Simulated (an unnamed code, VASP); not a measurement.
**Two plane-wave programs on BAs**

File INCAR:

```
PREC = Accurate ; ENCUT = 420
EDIFF = 1E-6 ; ISMEAR = 0
SIGMA = 0.04 ; LREAL = F
LASPH = T ; NELM = 200
ALGO = Normal ; ISIF = 2
LWAVE = F ; LCHARG = F
MAGMOM = 0 0 0 0 0 0 ; LORBIT = 11
LSORBIT = T ; GGA_COMPAT = F
LORBMOM = T ; LDIPOL = T
IDIPOL = 3 ; DIPOL = 0.5 0.5 0.647
GGA = PE ; NBANDS = 20
NELMDL = -8
```

The input KPOINTS:

```
Automatic mesh
0
Gamma
  12 12 1
```

POSCAR

```
BAs
1.0
    3.3449295394      0.0000000000      0.0000000000
   -1.6724647697      2.8967939550      0.0000000000
    0.0000000000      0.0000000000     21.3200000000
B As
1 1
Direct
    0.3333333333      0.6666666667      0.6485719938
    0.0000000000      0.0000000000      0.6454860882
```

Input for the unnamed code:

```yaml
crystal:
  lattice:
    - [3.3449295394, 0.0, 0.0]
    - [-1.6724647697, 2.896793955, 0.0]
    - [0.0, 0.0, 21.32]
  atoms:
    - { symbol: B, position: [0.3333333333, 0.6666666667, 0.6485719938] }
    - { symbol: As, position: [0.0, 0.0, 0.6454860882] }
basis:
  ecutwfc: 420
kpoints:
  mp_grid: { grid: [12, 12, 1] }
hamiltonian:
  xc: pbe
  pseudopotentials: { kind: paw_fr, paw: { folder: soft_1 } }
scf:
  occupations: { method: gaussian, width: 0.04 }
  n_extra_bands: 12
  max_iter: 160
output:
  forces: true
  eigenvalues: true
  write_density: true
  write_potential: true
  elf: true
  volumetric_format: npy
magnetization:
  noncollinear: true
  spin_orbit: true
efield:
  axis: 3
  dipole_correction: true
```

Alike in both runs: task single point; functional PBE; k mesh 12 × 12 × 1; occupations gaussian, width 0.04 eV; non-collinear spin, spin-orbit coupling.

```csv
,VASP,unnamed code
version,VASP 6.6.1,unnamed code
potentials or method,"VASP PAW PBE potentials, release 64 (B, As), cutoff 420 eV","plane waves, PAW"
valence electrons in the cell,8,18
```

VASP gave:

* rms of the force components (eV/Å): 0.039
* net moment per atom (μB): 0.00

**Question.** Estimate the unnamed code's values.

**Answer.** rms of the force components (eV/Å): 0.042; net moment per atom (μB): 0.00.

Atom by atom the forces differ by 0.003 eV/Å (rms over components). With one functional, cell and mesh, what is left measures potentials, basis and numerics. VASP's potentials hold 8 valence electrons a cell and the unnamed code's 18, so a difference there can come from the potentials and not from the codes.

Run times:

- unnamed code: 16 s of wall time on 2 threads of an Arm Neoverse V2, started by `dft run input.yaml --threads 2 --pin off --max-ram 5120MiB --backend cpu --events-out ev --progress --plain --runs-dir out`.

Each run was timed once on a shared host, so it is rough. A run may also have computed things that aren't shown. The unnamed code was a development build. These times show the scale of the cost.
